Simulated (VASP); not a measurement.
# V (Fd-3m) in VASP: a series of runs, part 2 of 2

VASP 6.6.1.

### Step 4. Single point, LDA, collinear spin, antiferromagnetic start

File INCAR:

```
SYSTEM = V
PREC = Accurate ; ENCUT = 500
EDIFF = 1E-6 ; ISMEAR = -1
SIGMA = 0.05 ; LREAL = .FALSE.
LASPH = .TRUE. ; NELM = 200
ALGO = Normal ; ISIF = 2
LWAVE = .FALSE. ; LCHARG = .FALSE.
ISPIN = 2 ; MAGMOM = 0.5 -0.5
LORBIT = 11 ; LMAXMIX = 4
NBANDS = 24 ; GGA_COMPAT = .FALSE.
```

File KPOINTS:

```
regular mesh
0
G
  13 13 13
  0 0 0
```

File POSCAR:

```
V
1.0
    0.0000000000      2.5472555230      2.5472555230
    2.5472555230      0.0000000000      2.5472555230
    2.5472555230      2.5472555230      0.0000000000
V
2
Direct
   -0.1250000000     -0.1250000000     -0.1250000000
    0.1250000000      0.1250000000      0.1250000000
```

Potentials or basis: VASP PAW LDA potentials, release 64 (V_sv).

On the command line:

```console
> cat potpaw_LDA.64/V_sv/POTCAR > POTCAR
> mpirun -np 1 vasp_std > vasp.out
```

OUTCAR:

```text
SYSTEM = V
   PREC = Accurate
   ENCUT = 500
   EDIFF = 1E-6
   ISMEAR = -1
   LREAL = .FALSE.
   LASPH = .TRUE.
   NELM = 200
   ISIF = 2
   ISPIN = 2
   LORBIT = 11

 ion  position               nearest neighbor table
   1  0.875  0.875  0.875-   2 2.21   2 2.21   2 2.21   2 2.21
   2  0.125  0.125  0.125-   1 2.21   1 2.21   1 2.21   1 2.21

  LATTYP: Found a face centered cubic cell.
 ALAT       =     5.0945110460

  Lattice vectors:

 A1 = (   0.0000000000,   2.5472555230,   2.5472555230)
 A2 = (   2.5472555230,   0.0000000000,   2.5472555230)
 A3 = (   2.5472555230,   2.5472555230,   0.0000000000)

Analysis of symmetry for initial positions (statically):
=====================================================================
 Subroutine PRICEL returns:
 Original cell was already a primitive cell.

 Routine SETGRP: Setting up the symmetry group for a
 face centered cubic supercell.

 Subroutine GETGRP returns: Found 48 space group operations
 (whereof 12 operations were pure point group operations)
 out of a pool of 48 trial point group operations.

The static configuration has the point symmetry D_3d.
 The point group associated with its full space group is O_h .

Analysis of symmetry for dynamics (positions and initial velocities):
=====================================================================
 Subroutine PRICEL returns:
 Original cell was already a primitive cell.

 Routine SETGRP: Setting up the symmetry group for a
 face centered cubic supercell.

 Subroutine GETGRP returns: Found 48 space group operations
 (whereof 12 operations were pure point group operations)
 out of a pool of 48 trial point group operations.

The dynamic configuration has the point symmetry D_3d.
 The point group associated with its full space group is O_h .

Analysis of structural, dynamic, and magnetic symmetry:
=====================================================================
 Subroutine PRICEL returns:
 Original cell was already a primitive cell.

 Routine SETGRP: Setting up the symmetry group for a
 face centered cubic supercell.

 Subroutine GETGRP returns: Found 48 space group operations
 (whereof 12 operations were pure point group operations)
 out of a pool of 48 trial point group operations.

The overall configuration has the point symmetry D_3d.
 The point group associated with its full space group is O_h .

 Subroutine INISYM returns: Found 48 space group operations
 (whereof 12 operations are pure point group operations),
 and found     1 'primitive' translations

----------------------------------------------------------------------------------------

                                     Primitive cell

  volume of cell :      33.0558

  direct lattice vectors                    reciprocal lattice vectors
     0.000000000  2.547255523  2.547255523    -0.196289691  0.196289691  0.196289691
     2.547255523  0.000000000  2.547255523     0.196289691 -0.196289691  0.196289691
     2.547255523  2.547255523  0.000000000     0.196289691  0.196289691 -0.196289691

  length of vectors
     3.602363307  3.602363307  3.602363307     0.339983718  0.339983718  0.339983718

  position of ions in fractional coordinates (direct lattice)
     0.875000000  0.875000000  0.875000000
     0.125000000  0.125000000  0.125000000

  ion indices of the primitive-cell ions
   primitive index   ion index
                 1           1
                 2           2

----------------------------------------------------------------------------------------

 KPOINTS: regular mesh

[... 66 lines left out ...]
   NELM   =    200;   NELMIN=  2; NELMDL= -5     # of ELM steps
   EDIFF  = 0.1E-05   stopping-criterion for ELM
   LREAL  =      F    real-space projection
   EDIFFG = 0.1E-04   stopping-criterion for IOM
   NSW    =      0    number of steps for IOM
   IBRION =     -1    ionic relax: 0-MD 1-quasi-New 2-CG
   NFREE  =      0    steps in history (QN), initial steepest desc. (CG)
   ISIF   =      2    stress and relaxation
   ISYM   =      2    0-nonsym 1-usesym 2-fastsym
   POTIM  = 0.5000    time-step for ionic-motion
   TEBEG  =    0.0;   TEEND  =   0.0 temperature during run
   PSTRESS=    0.0 pullay stress
   NELECT =      26.0000    total number of electrons
   NUPDOWN=      -1.0000    fix difference up-down
   EMIN   =  10.00;   EMAX   =-10.00  energy-range for DOS
   EFERMI =   0.00;   METHOD = LEGACY
   ISMEAR =    -1;   SIGMA  =   0.05  broadening in eV -4-tet -1-fermi 0-gaus
   EFERMI_NEDOS =   21; number of points for ismear=-14 and -15
   IALGO  =     38    algorithm
   IMIX   =      4    mixing-type and parameters
     AMIX     =   0.40;   BMIX     =  1.00
     AMIX_MAG =   1.60;   BMIX_MAG =  1.00
  volume/ion in A,a.u.               =      16.53       111.54
  Fermi-wavevector in a.u.,A,eV,Ry     =   1.511182  2.855720 31.071230  2.283671
  Thomas-Fermi vector in A             =   2.621273
   LORBIT       =     11    0 simple, 1 ext, 2 COOP (PROOUT), +10 PAW based schemes
   GGA     = CA    functional components
   LHFCALC =     F    Hartree Fock is set to
   AEXX    =    0.0000 exact exchange contribution
   IVDW    =     0    specifies the selected vdW correction
   LEPSILON=     F    determine dielectric tensor
   LRPA    =     F    only Hartree local field effects (RPA)
 spin polarized calculation
  energy-cutoff  :      500.00
  volume of cell :       33.06
 maximum number of plane-waves:       872
   NGX = 13   NGY = 13   NGZ = 13

 number of electron      25.9999994 magnetization      -0.0000000

 number of electron      25.9999994 magnetization       0.0000000

 Free energy of the ion-electron system (eV)
  ---------------------------------------------------
  ext. energy  EPLUGINS =         0.00000000
  ---------------------------------------------------
  free energy    TOTEN  =       -15.08151323 eV

  energy without entropy =      -15.05139619  energy(sigma->0) =      -15.06645471

 E-fermi :   7.1879     XC(G=0): -11.7517

 val. band max:        7.1859017380   @ k =   0.1538   0.1538   0.0000
 cond. band min:       7.2064059601   @ k =  -0.2308   0.3846   0.1538
 fundamental gap:      0.0205042221
 Fermi energy:         7.1878599166

 spin component 1

 k-point     1 :       0.0000    0.0000    0.0000
  band No.  band energies     occupation
      1     -55.8345      1.00000
      2     -54.8929      1.00000
      3     -30.3263      1.00000
      4     -30.3263      1.00000
      5     -30.3263      1.00000
      6     -29.1775      1.00000
[... 637 lines left out ...]
     23      19.1258      0.00000
     24      23.5868      0.00000

 [... further k-points ...]

 spin component 2

 k-point     1 :       0.0000    0.0000    0.0000
  band No.  band energies     occupation
      1     -55.8345      1.00000
      2     -54.8929      1.00000
      3     -30.3263      1.00000
      4     -30.3263      1.00000
      5     -30.3263      1.00000
      6     -29.1775      1.00000
[... 637 lines left out ...]
     23      19.1258      0.00000
     24      23.5868      0.00000

 [... further k-points ...]

------------------------ aborting loop because EDIFF is reached ----------------------------------------

  FORCE on cell =-STRESS in cart. coord.  units (eV):
  Direction    XX          YY          ZZ          XY          YZ          ZX
  --------------------------------------------------------------------------------------
  -------------------------------------------------------------------------------------
  Total        0.1832703      0.1832703      0.1832703      0.0000000     -0.0000000      0.0000000
  in kB        8.8829065      8.8829065      8.8829065      0.0000000     -0.0000000      0.0000000
  external PRESSURE =       8.8829065 kB  Pullay stress =       0.0000000 kB

 VOLUME and BASIS-vectors are now :
 -----------------------------------------------------------------------------
  energy-cutoff  :      500.00
  volume of cell :       33.06
      direct lattice vectors                 reciprocal lattice vectors
     0.000000000  2.547255523  2.547255523    -0.196289691  0.196289691  0.196289691
     2.547255523  0.000000000  2.547255523     0.196289691 -0.196289691  0.196289691
     2.547255523  2.547255523  0.000000000     0.196289691  0.196289691 -0.196289691

 POSITION                                       TOTAL-FORCE (eV/Angst)
 -----------------------------------------------------------------------------------
      4.45770      4.45770      4.45770         0.000000      0.000000      0.000000
      0.63681      0.63681      0.63681        -0.000000     -0.000000     -0.000000
 -----------------------------------------------------------------------------------
    total drift:                                0.000000     -0.000000     -0.000000

  FREE ENERGIE OF THE ION-ELECTRON SYSTEM (eV)
  ---------------------------------------------------
  free  energy   TOTEN  =       -15.0815132253 eV

  energy  without entropy=      -15.0513961942  energy(sigma->0) =      -15.06645471

 total charge

# of ion       s       p       d       tot
------------------------------------------
    1        2.383   6.082   3.548  12.012
    2        2.383   6.082   3.548  12.012
--------------------------------------------------
tot          4.765  12.164   7.095  24.025

 magnetization (x)

# of ion       s       p       d       tot
------------------------------------------
    1        0.000   0.000   0.000   0.000
    2       -0.000  -0.000  -0.000  -0.000
--------------------------------------------------
tot          0.000   0.000   0.000   0.000
```

It took 3.4 min on 1 thread of Intel Xeon 8259CL, shared host; peak memory 0.21 GiB.

What came out:

```yaml
Free_energy: -15.0815 eV
Pressure: 0.9 GPa
Band_gap_on_the_k_mesh: zero (filled and empty bands overlap)
Net_moment: 0.00 μB per cell
Valence_electrons_inside_the_program's_atomic_spheres: V 12.01
```

Levels at points of the mesh, in eV from the Fermi level:
Spin up:
```
           k point  band 9  band 10  band 11  band 12  band 13  band 14  band 15  band 16  band 17  band 18
(0.00, 0.00, 0.00)   -5.53    -1.42    -1.42    -0.63    -0.63    -0.63     1.67     1.67     1.67     4.23
```
Spin down:
| k point | band 11 | band 12 | band 13 | band 14 | band 15 | band 16 |
| --- | --- | --- | --- | --- | --- | --- |
| (0.00, 0.00, 0.00) | -1.42 | -0.63 | -0.63 | -0.63 | 1.67 | 1.67 |

### Step 5. Overview

| level | potentials or basis | spin | cutoff (eV) | gap on the mesh (eV) | pressure (GPa) |
| --- | --- | --- | --- | --- | --- |
| LDA | VASP PAW LDA potentials, release 64 (V_sv) | off | 500 | none | 0.9 |
| r2SCAN | VASP PAW PBE potentials, release 64 (V_sv) | off | 550 | none | 7.1 |
| LDA | VASP PAW LDA potentials, release 64 (V_sv) | collinear, antiferromagnetic start | 500 | none | 0.9 |

Alike in all rows: task single point; cell as given; k mesh 13 × 13 × 13; smearing fermi-dirac 0.05 eV.

Caveats: the cell stands under pressure (at least some runs); the PAW data sets were made with another functional, which shifts forces and pressure a little (at least some runs).

Absolute energies hang on the potentials; compare differences alone.

The gap in the log of VASP goes by the Fermi energy; the results here count the filled bands.